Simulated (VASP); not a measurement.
ZrC, 2 atoms in the cell. It takes space group P-6m2 (No. 187, hexagonal). Conventional cell: a = 3.284 Å, b = 3.284 Å, c = 2.921 Å, α = 90.00°, β = 90.00°, γ = 120.00°. Within 3.3 Å of Zr (site symmetry -6m2) lie 6 C at 2.39 Å and 8 Zr at 2.92 to 3.28 Å. Within 3.3 Å of C (site symmetry -6m2) lie 6 Zr at 2.39 Å and 8 C at 2.92 to 3.28 Å. The cell was generated, and may not be a known phase.

```yaml
Program: VASP 6.6.1
Task: relaxation of cell and atoms
Functional: PBE
Potentials_or_basis: VASP PAW PBE potentials, release 64 (Zr_sv, C)
Cutoff: 600 eV
k_mesh: 18 × 18 × 18
Occupations: gaussian, width 0.1 eV
Spin: no spin polarisation
Dipole_correction: no
Further_INCAR_settings: ALGO = Normal; EDIFF = 1e-06; IBRION = 2; EDIFFG = -0.01; NSW = 100; ISIF = 3
```

Potentials or basis: VASP PAW PBE potentials, release 64 (Zr_sv, C).

Launch:

```console
$ cat potpaw_PBE.64/Zr_sv/POTCAR potpaw_PBE.64/C/POTCAR > POTCAR
$ mpirun -np 1 vasp_std > vasp.out
```

Hardware: 1 thread of Intel(R) Xeon(R) 6975P-C (Granite Rapids), with other jobs on the host.

Task: Estimate the wall time of this run.

Result: It took 3.1 min on 1 thread of Intel(R) Xeon(R) 6975P-C (Granite Rapids) (shared host), peak memory 0.3 GiB. Counts: scf iterations 39, k points 370, ion steps 6.
